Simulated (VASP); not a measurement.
Write the native input for VASP 6.6.1 that does the following.

```yaml
Task: single point
Functional: LDA
Potentials_or_basis: VASP PAW LDA potentials, release 64 (Ta_sv_GW, Ru_sv)
Cutoff: 560 eV
k_mesh: 18 × 18 × 12
Occupations: gaussian, width 0.15 eV
Spin: no spin polarisation
Dipole_correction: no
Further_INCAR_settings: ALGO = Normal; EDIFF = 1e-06; NBANDS = 22
```

The structure of TaRu lies in POSCAR:

```
TaRu
1.0
    1.6210395600     -2.3416130000      0.0000000000
    1.6210395600      2.3416130000      0.0000000000
    0.0000000000      0.0000000000      4.1624230000
Ta Ru
1 1
Direct
    0.5000000000      0.5000000000      0.5000000000
    0.0000000000      0.0000000000      0.0000000000
```

This cell differs from its parent crystal: strain -0.0200 x Voigt [1, 0, 0, 0, 0, 0].

One way to write it, as run:

INCAR

```
PREC     = Accurate       # precision mode
ENCUT    = 560            # plane-wave cutoff, eV
EDIFF    = 1E-6           # SCF threshold, eV
ISMEAR   = 0              # smearing method
SIGMA    = 0.15           # smearing width, eV
LREAL    = False          # projectors in reciprocal space
LASPH    = True           # aspherical terms in the spheres
NELM     = 120            # most SCF steps
ALGO     = Normal         # electronic algorithm
ISIF     = 2              # what is computed and relaxed
LWAVE    = False          # write WAVECAR
LCHARG   = True           # write CHGCAR
GGA      = CA             # functional
LELF     = True           # ELF
LVHAR    = True         
NBANDS   = 22             # bands
GGA_COMPAT= False
```

KPOINTS

```
regular mesh
0
Gamma
  18 18 12
```

Potentials or basis: VASP PAW LDA potentials, release 64 (Ta_sv_GW, Ru_sv).

Command:

```console
$ cat potpaw_LDA.64/Ta_sv_GW/POTCAR potpaw_LDA.64/Ru_sv/POTCAR > POTCAR
$ mpirun -np 1 vasp_std > vasp.out
```

It gave:

* Pressure: -9.1 GPa
* Band gap on the k mesh: zero (an odd number of electrons rules out a gap without spin polarisation)

Caveat: the cell differs from its parent crystal (strain -0.0200 x Voigt [1, 0, 0, 0, 0, 0]); the cell stands under tension; spin-orbit coupling is left out, which moves the levels of the heavy elements.

Run time: 3.6 min on 1 thread of Intel(R) Xeon(R) Platinum 8259CL CPU @ 2.50GHz (Skylake/Cascade Lake), on a shared host, peak memory 0.58 GiB.
